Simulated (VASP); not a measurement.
A run of VASP 6.6.1:

Contents of INCAR:

```
SYSTEM = TiMo59S119
  PREC = Accurate
  ENCUT = 400
  EDIFF = 1E-6
  ISMEAR = -1
  SIGMA = 0.01
  LREAL = Auto
  LASPH = .True.
  NELM = 120
  ALGO = Normal
  ISIF = 2
  LWAVE = .False.
  LCHARG = .False.
  GGA = PE
  NBANDS = 871
  GGA_COMPAT = .False.
  LUSENCCL = .False.
```

The input KPOINTS:

```
regular mesh
0
Gamma
  1 1 1
  0 0 0
```

The input POSCAR:

```
TiMo59S119
1.0
   15.6116446600      0.0000001400      0.0000000000
   -0.0000001500     16.2240970400      0.0000000000
    0.0000000000      0.0000000000     12.0827026900
Mo S Ti
59 119 1
Direct
   -0.0001692305      0.2216135044      0.2501905474
    0.0997374103      0.0550943442      0.2501645598
   -0.0001336812      0.1111471409      0.7502681505
    0.0998025561      0.2777819299      0.7502899999
    0.0003916361      0.5557553051      0.2502097484
    0.0989555612      0.3883115326      0.2503060017
[... 171 lines left out ...]
    0.9006352917      0.9442568567      0.1196773633
    0.6197509803      0.5444651799      0.2549808664
```

Potentials or basis: VASP PAW PBE potentials, release 64 (Mo_sv, S, Ti_sv).

Launch:

```bash
$ cat potpaw_PBE.64/Mo_sv/POTCAR potpaw_PBE.64/S/POTCAR potpaw_PBE.64/Ti_sv/POTCAR > POTCAR
$ mpirun -np 1 vasp_gam > vasp.out
```

Hardware: 1 × NVIDIA H100 80GB with 1 thread of AMD EPYC 7R13 Processor (Zen 3) (shared host).

**Question.** How long does it take, and how much memory?

**Answer.** It took 5.1 min on 1 × NVIDIA H100 80GB with 1 thread of AMD EPYC 7R13 Processor (Zen 3), with other jobs on the host, peak memory 2.5 GiB. Counts: scf iterations 22, k points 1.
